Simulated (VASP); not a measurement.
A run of VASP 6.6.1 is set up as follows.

File INCAR:

```
PREC = Accurate
ENCUT = 520
EDIFF = 1E-7
ISMEAR = 0
SIGMA = 0.1
LREAL = F
LASPH = T
NELM = 80
ALGO = Normal
ISIF = 2
LWAVE = F
LCHARG = F
GGA = PE
NBANDS = 14
```

Contents of KPOINTS:

```
regular mesh
0
Gamma
  18 18 10
```

The input POSCAR:

```
Re
1.0
    2.7748870829      0.0000000000      0.0000000000
   -1.3874435415      2.4031227065      0.0000000000
    0.0000000000      0.0000000000      4.4841279362
Re
2
Direct
    0.3333333333      0.6666666667      0.2500000000
    0.6666666667      0.3333333333      0.7500000000
```

Potentials or basis: VASP PAW PBE potentials, release 64 (Re).

Launch:

```bash
$ cat potpaw_PBE.64/Re/POTCAR > POTCAR
$ mpirun -np 1 vasp_std > vasp.out
```

Problem. What does it give for the pressure?

Solution. -0.5 GPa.

Problem. Predict the band gap on the k mesh.

Solution. Zero (bands 7 and 8 overlap by 3.08 eV).

Stress tensor (GPa, compression positive):
```
-0.50  0.00  0.00
 0.00 -0.50  0.00
 0.00  0.00 -0.65
```

Caveat: spin-orbit coupling is left out, which moves the levels of the heavy elements.

Time and hardware: the PBE single point behind this (2 atoms in its input) took 84 s of wall time on one MPI rank of Intel Xeon 6975P-C (Granite Rapids). The host was shared, so the time is rough.
